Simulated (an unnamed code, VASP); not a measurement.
**In3F in VASP and in the unnamed code**

```
CELL_PARAMETERS angstrom
3.45762 1.99626 4.61401
-3.45762 1.99626 4.61401
0.00000 -3.99252 4.61401
ATOMIC_POSITIONS crystal
In 0.55289 0.25000 0.94711
In 0.25000 0.94711 0.55289
In 0.94711 0.55289 0.25000
In 0.44711 0.75000 0.05289
In 0.75000 0.05289 0.44711
In 0.05289 0.44711 0.75000
F 0.50000 0.50000 0.50000
F 0.00000 0.00000 0.00000
```

Change from the starting cell: species swapped into the ScF3 type (R-3c, No. 167).

Alike in both runs: functional PBE; k mesh 3 × 3 × 3; occupations gaussian, width 0.1 eV; no spin polarisation.

The unnamed code relaxed the structure, and its values are those at the end. VASP's run is a single point on that final structure, the one shown.

```csv
,VASP,unnamed code
version,VASP 6.6.1,unnamed code
potentials or method,"VASP PAW PBE potentials, release 64 (In_d, F)","scalar-relativistic, plane waves, PAW"
plane-wave cutoff (eV),520,420
valence electrons in the cell,92,92
```

```tsv
	VASP	unnamed code	unnamed code less VASP
gap on the k mesh at the Fermi level (eV)	none	none	-
pressure (GPa)	0.0	0.0	+0.07
rms of the force components (eV/Å)	0.006	0.007	+0.0013
```

A gap of «none» marks a metal or a gap that the smearing closes. With one functional, cell and mesh, what is left measures potentials, basis and numerics.

The k mesh is coarse, so the values compare programs but aren't converged.

Time and hardware:

|  | VASP | unnamed code |
| --- | --- | --- |
| wall time | not given | 81 s |
| run on | 1 core | 1 thread |
| processor | AMD EPYC 9R45 (Zen 5) | Arm Neoverse V1 |
| launch command | `mpirun -np 1 vasp_std > vasp.out` | `dft run input.yaml --threads 1 --pin off --max-ram 2560MiB --backend cpu --events-out ev --progress --plain --runs-dir out` |

Each run was timed once on a shared host, so it is rough. The unnamed code's time covers its whole relaxation, of 14 steps. The unnamed code was a development build.
